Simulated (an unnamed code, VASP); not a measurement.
# Li2SiN3 in VASP and in the unnamed code

```
CELL_PARAMETERS angstrom
2.38933 1.37948 2.51963
-2.38933 1.37948 2.51963
0.00000 -2.75896 2.51963
ATOMIC_POSITIONS crystal
Li 0.64520 0.64520 0.64520
Li 0.35480 0.35480 0.35480
Si 0.00000 0.00000 0.00000
N 0.00000 0.50000 0.00000
N 0.50000 0.00000 0.00000
N 0.00000 0.00000 0.50000
```

Change from the starting cell: species swapped into the Sm2GeRu3 type (R-3m, No. 166).

Alike in both runs: functional PBE; k mesh 6 × 6 × 6; occupations gaussian, width 0.1 eV; no spin polarisation.

The unnamed code relaxed the structure, and its values are those at the end. VASP's run is a single point on that final structure, the one shown.

|  | VASP | unnamed code |
| --- | --- | --- |
| version | VASP 6.6.1 | unnamed code |
| potentials or method | VASP PAW PBE potentials, release 64 (Li_sv, Si, N) | scalar-relativistic, plane waves, PAW |
| plane-wave cutoff (eV) | 520 | 420 |
| valence electrons in the cell | 25 | 25 |

The unnamed code gave:

* gap on the k mesh at the Fermi level (eV): none
* rms of the force components (eV/Å): 0.000

**Question.** Which values does VASP return?

**Answer.** gap on the k mesh at the Fermi level (eV): none; rms of the force components (eV/Å): 0.010.

A gap of «none» marks a metal or a gap that the smearing closes.

Noted on VASP's run: the cutoff is under 1.25 times that of the potentials, so the pressure is a little rough.

Run times:

- unnamed code: 102 s of wall time on 1 thread of an Intel Xeon at 2.5 GHz (Skylake/Cascade Lake), started by `dft run input.yaml --threads 1 --pin off --max-ram 2560MiB --backend cpu --events-out ev --progress --plain --runs-dir out`.

Each run was timed once on a host shared with other jobs, which can slow it. The unnamed code's time covers its whole relaxation, of 13 steps. The unnamed code was a development build. These times show the scale of the cost.
